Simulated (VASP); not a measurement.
# W2C3 in VASP: single point with PBE

Aim: the single point of W2C3 with PBE.

Program: VASP 6.6.1. These are calculated values, not measurements. Logs are shortened: lines on timing, memory, paths and dates and some standing lists are left out, and cuts for length are marked.

## 1. The cell of the first run

The cell holds a slab with vacuum, 5 atoms: a = 2.920 Å, b = 2.920 Å, c = 24.032 Å, α = 90.00°, β = 90.00°, γ = 120.00°.

## 2. Single point, PBE

File INCAR:

```
SYSTEM = W2C3
ALGO = Normal
DIPOL = 0.5 0.5 0.357
EDIFF = 1E-6
ENCUT = 520
GGA = PE
GGA_COMPAT = .FALSE.
IDIPOL = 3
ISIF = 2
ISMEAR = 1
LASPH = .TRUE.
LCHARG = .FALSE.
LDIPOL = .TRUE.
LREAL = .FALSE.
LWAVE = .FALSE.
NBANDS = 28
NELM = 120
NELMDL = -8
PREC = Accurate
SIGMA = 0.1
```

File KPOINTS:

```
k-points
0
G
  15 15 1
  0 0 0
```

File POSCAR:

```
W2C3
1.0
    1.4602435423      2.5292160067      0.0000000000
   -2.9204870846      0.0000000000      0.0000000000
    0.0000000000      0.0000000000     24.0318679306
C W
3 2
Direct
    0.6666666667      0.3333333333      0.2496684826
    0.6666666667      0.3333333333      0.3572906565
    0.6666666667      0.3333333333      0.4675748802
    0.0000000000      0.0000000000      0.2953029242
    0.0000000000      0.0000000000      0.4175258906
```

Potentials or basis: VASP PAW PBE potentials, release 64 (C, W_sv).

The run is started by

```console
> cat potpaw_PBE.64/C/POTCAR potpaw_PBE.64/W_sv/POTCAR > POTCAR
> mpirun -np 1 vasp_std > vasp.out
```

OUTCAR:

```text
SYSTEM = W2C3
   EDIFF = 1E-6
   ENCUT = 520
   GGA = PE
   ISIF = 2
   ISMEAR = 1
   LASPH = .TRUE.
   LREAL = .FALSE.
   NELM = 120
   NELMDL = -8
   PREC = Accurate

 ion  position               nearest neighbor table
   1  0.667  0.333  0.250-   4 2.01   4 2.01   4 2.01
   2  0.667  0.333  0.357-   5 2.22   5 2.22   5 2.22   4 2.25   4 2.25   4 2.25
   3  0.667  0.333  0.468-   5 2.07   5 2.07   5 2.07
   4  0.000  0.000  0.295-   1 2.01   1 2.01   1 2.01   2 2.25   2 2.25   2 2.25   5 2.94
   5  0.000  0.000  0.418-   3 2.07   3 2.07   3 2.07   2 2.22   2 2.22   2 2.22   4 2.94

  LATTYP: Found a hexagonal cell.
 ALAT       =     2.9204870846
 C/A-ratio  =     8.2287191261

  Lattice vectors:

 A1 = (   1.4602435423,   2.5292160067,   0.0000000000)
 A2 = (  -2.9204870846,   0.0000000000,   0.0000000000)
 A3 = (   0.0000000000,   0.0000000000,  24.0318679306)

Analysis of symmetry for initial positions (statically):
=====================================================================
 Subroutine PRICEL returns:
 Original cell was already a primitive cell.

 Routine SETGRP: Setting up the symmetry group for a
 hexagonal supercell.

 Subroutine GETGRP returns: Found  6 space group operations
 (whereof  6 operations were pure point group operations)
 out of a pool of 24 trial point group operations.

The static configuration has the point symmetry C_3v.

Analysis of symmetry for dynamics (positions and initial velocities):
=====================================================================
 Subroutine PRICEL returns:
 Original cell was already a primitive cell.

 Routine SETGRP: Setting up the symmetry group for a
 hexagonal supercell.

 Subroutine GETGRP returns: Found  6 space group operations
 (whereof  6 operations were pure point group operations)
 out of a pool of 24 trial point group operations.

The dynamic configuration has the point symmetry C_3v.

 Subroutine INISYM returns: Found  6 space group operations
 (whereof  6 operations are pure point group operations),
 and found     1 'primitive' translations

----------------------------------------------------------------------------------------

                                     Primitive cell

  volume of cell :     177.5124

  direct lattice vectors                    reciprocal lattice vectors
[... 99 lines left out ...]
   ISIF   =      2    stress and relaxation
   ISYM   =      2    0-nonsym 1-usesym 2-fastsym
   POTIM  = 0.5000    time-step for ionic-motion
   TEBEG  =    0.0;   TEEND  =   0.0 temperature during run
   PSTRESS=    0.0 pullay stress
   NELECT =      40.0000    total number of electrons
   NUPDOWN=      -1.0000    fix difference up-down
   EMIN   =  10.00;   EMAX   =-10.00  energy-range for DOS
   EFERMI =   0.00;   METHOD = LEGACY
   ISMEAR =     1;   SIGMA  =   0.10  broadening in eV -4-tet -1-fermi 0-gaus
   EFERMI_NEDOS =   21; number of points for ismear=-14 and -15
   IALGO  =     38    algorithm
   IMIX   =      4    mixing-type and parameters
     AMIX     =   0.40;   BMIX     =  1.00
     AMIX_MAG =   1.60;   BMIX_MAG =  1.00
  volume/ion in A,a.u.               =      35.50       239.58
  Fermi-wavevector in a.u.,A,eV,Ry     =   0.996212  1.882568 13.502953  0.992439
  Thomas-Fermi vector in A             =   2.128285
   LORBIT       =      0    0 simple, 1 ext, 2 COOP (PROOUT), +10 PAW based schemes
   GGA     = PE    functional components
   LHFCALC =     F    Hartree Fock is set to
   AEXX    =    0.0000 exact exchange contribution
   IVDW    =     0    specifies the selected vdW correction
   LEPSILON=     F    determine dielectric tensor
   LRPA    =     F    only Hartree local field effects (RPA)
 non-spin polarized calculation
 Methfessel and Paxton  Order N= 1 SIGMA  =   0.10
  energy-cutoff  :      520.00
  volume of cell :      177.51
 maximum number of plane-waves:      4865
 NGX is ok and might be reduce to    24
   NGX = 11   NGY = 11   NGZ = 89

 dipolmoment           0.000000      0.000000      0.000051 electrons x Angstroem

 number of electron      40.0000005 magnetization

 dipolmoment           0.000000      0.000000     -0.001270 electrons x Angstroem

 Free energy of the ion-electron system (eV)
  ---------------------------------------------------
  ext. energy  EPLUGINS =         0.00000000
  ---------------------------------------------------
  free energy    TOTEN  =       -48.66371171 eV

  energy without entropy =      -48.66311475  energy(sigma->0) =      -48.66351273

 E-fermi :  -1.5978     XC(G=0):  -4.4302

 val. band max:       -1.6367219308   @ k =   0.4667   0.0000   0.0000
 cond. band min:      -1.5664372002   @ k =   0.0000   0.0000   0.0000
 fundamental gap:      0.0702847306
 Fermi energy:        -1.5977753443

 k-point     1 :       0.0000    0.0000    0.0000
  band No.  band energies     occupation
      1     -75.4945      2.00000
      2     -75.4808      2.00000
      3     -39.9284      2.00000
      4     -39.6553      2.00000
      5     -39.4772      2.00000
      6     -39.4772      2.00000
[... 733 lines left out ...]
     27       5.3459      0.00000
     28       5.8678      0.00000

 [... further k-points ...]

------------------------ aborting loop because EDIFF is reached ----------------------------------------

 vacuum level on the upper side and lower side of the slab       (xc-potential included)        -0.175        -0.148

  FORCE on cell =-STRESS in cart. coord.  units (eV):
  Direction    XX          YY          ZZ          XY          YZ          ZX
  --------------------------------------------------------------------------------------
  -------------------------------------------------------------------------------------
  Total        6.3444612      6.3444612     -1.8456684      0.0000000      0.0000000      0.0000000
  in kB       57.2633283     57.2633283    -16.6584854      0.0000000      0.0000000      0.0000000
  external PRESSURE =      32.6227237 kB  Pullay stress =       0.0000000 kB

 VOLUME and BASIS-vectors are now :
 -----------------------------------------------------------------------------
  energy-cutoff  :      520.00
  volume of cell :      177.51
      direct lattice vectors                 reciprocal lattice vectors
     1.460243542  2.529216007  0.000000000     0.000000000  0.395379437  0.000000000
    -2.920487085  0.000000000  0.000000000    -0.342408636  0.197689718  0.000000000
     0.000000000  0.000000000 24.031867931     0.000000000  0.000000000  0.041611414

 POSITION                                       TOTAL-FORCE (eV/Angst)
 -----------------------------------------------------------------------------------
      0.00000      1.68614      6.00000         0.000000      0.000000      0.080782
      0.00000      1.68614      8.58636        -0.000000      0.000000     -0.249448
      0.00000      1.68614     11.23670         0.000000      0.000000     -2.139764
      0.00000      0.00000      7.09668        -0.000000      0.000000     -0.247473
      0.00000      0.00000     10.03393         0.000000     -0.000000      2.555903
 -----------------------------------------------------------------------------------
    total drift:                               -0.000000     -0.000000      0.000700

  FREE ENERGIE OF THE ION-ELECTRON SYSTEM (eV)
  ---------------------------------------------------
  free  energy   TOTEN  =       -48.6637117148 eV

  energy  without entropy=      -48.6631147546  energy(sigma->0) =      -48.66351273

 vacuum level on the upper side and lower side of the slab         4.366         4.392
```

OSZICAR:

```text
N       E                     dE             d eps       ncg     rms          rms(c)
DAV:   1     0.376768794889E+03    0.37677E+03   -0.23123E+04  1800   0.126E+03
DAV:   2    -0.318462140351E+02   -0.40862E+03   -0.40220E+03  1848   0.362E+02
DAV:   3    -0.550459062569E+02   -0.23200E+02   -0.22614E+02  1860   0.838E+01
[... 22 lines left out ...]
DAV:  26    -0.486637058716E+02   -0.50852E-05   -0.26848E-07  1356   0.192E-03    0.351E-04
DAV:  27    -0.486637088579E+02   -0.29863E-05   -0.15767E-07  1356   0.128E-03    0.314E-04
DAV:  28    -0.486637101330E+02   -0.12751E-05   -0.62080E-08  1292   0.899E-04    0.171E-04
DAV:  29    -0.486637112267E+02   -0.10937E-05   -0.16940E-08  1260   0.528E-04    0.197E-04
DAV:  30    -0.486637117148E+02   -0.48811E-06   -0.54917E-09  1180   0.303E-04
   1 F= -.48663712E+02 E0= -.48663513E+02  d E =-.596960E-03
```

stdout:

```text
POSCAR found type information on POSCAR C W
 POSCAR found :  2 types and       5 ions
 scaLAPACK will be used
 LDA part: xc-table for (Slater+PW92), standard interpolation
 POSCAR, INCAR and KPOINTS ok, starting setup
 FFT: planning ... GRIDC
 FFT: planning ... GRID_SOFT
 FFT: planning ... GRID
 WAVECAR not read
 entering main loop
```

Wall time 4.3 min (1 thread of Intel Xeon (Emerald Rapids), shared host); peak memory 0.37 GiB.

Results:

| Quantity | Value |
| --- | --- |
| Free energy | -48.6637 eV |
| Largest force | 2.556 eV/Å |
| Band gap on the k mesh | zero (bands 20 and 21 overlap by 0.08 eV) |

Forces in eV/Å, atoms in the order of the input:
```
C    0.000  0.000  0.081
C    0.000  0.000 -0.249
C    0.000  0.000 -2.140
W    0.000  0.000 -0.247
W    0.000  0.000  2.556
```

Levels at points of the mesh, in eV from the Fermi level:
```
           k point  band 17  band 18  band 19  band 20  band 21  band 22  band 23  band 24
(0.00, 0.00, 0.00)    -2.78    -1.36    -1.36     0.03     1.38     1.38     2.02     3.41
```

Caveat: spin-orbit coupling is left out, which moves the levels of the heavy elements.

The gap in the log of VASP goes by the Fermi energy; the results here count the filled bands.